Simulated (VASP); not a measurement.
Write the native input for VASP 6.6.1 that does the following.

```yaml
Task: single point
Functional: PBEsol
Potentials_or_basis: VASP PAW PBE potentials, release 64 (Br, Li_sv)
Cutoff: 750 eV
k_mesh: 8 × 8 × 8
Occupations: fermi-dirac, width 0.05 eV
Spin: no spin polarisation
Dipole_correction: no
Further_INCAR_settings: ALGO = Normal; EDIFF = 1e-06; NBANDS = 12
```

The structure of LiBr lies in POSCAR:

```
LiBr
1.0
    0.0000000000      2.7868469141      2.7868469141
    2.7868469141      0.0000000000      2.7868469141
    2.7868469141      2.7868469141      0.0000000000
Br Li
1 1
Direct
    0.5000000000      0.5000000000      0.5000000000
    0.0000000000      0.0000000000      0.0000000000
```

This cell differs from its parent crystal: volume scaled by 1.04.

The input as run:

INCAR

```
PREC = Accurate ; ENCUT = 750
EDIFF = 1E-6 ; ISMEAR = -1
SIGMA = 0.05 ; LREAL = F
LASPH = T ; NELM = 120
ALGO = Normal ; ISIF = 2
LWAVE = F ; LCHARG = T
GGA = PS ; LELF = T
LVHAR = T ; NBANDS = 12
GGA_COMPAT = F
```

KPOINTS

```
regular mesh
0
Gamma
  8 8 8
```

Potentials or basis: VASP PAW PBE potentials, release 64 (Br, Li_sv).

The run is started by

```console
$ cat potpaw_PBE.64/Br/POTCAR potpaw_PBE.64/Li_sv/POTCAR > POTCAR
$ mpirun -np 1 vasp_std > vasp.out
```

Results of the run:

```yaml
Pressure: -2.1 GPa
Band_gap_on_the_k_mesh: 4.61 eV, direct
```

Caveat: the PAW data sets were made with another functional, which shifts forces and pressure a little.

Run time: 13 s on 1 thread of Intel(R) Xeon(R) Platinum 8559C (Emerald Rapids), with other jobs on the host, peak memory 0.2 GiB.
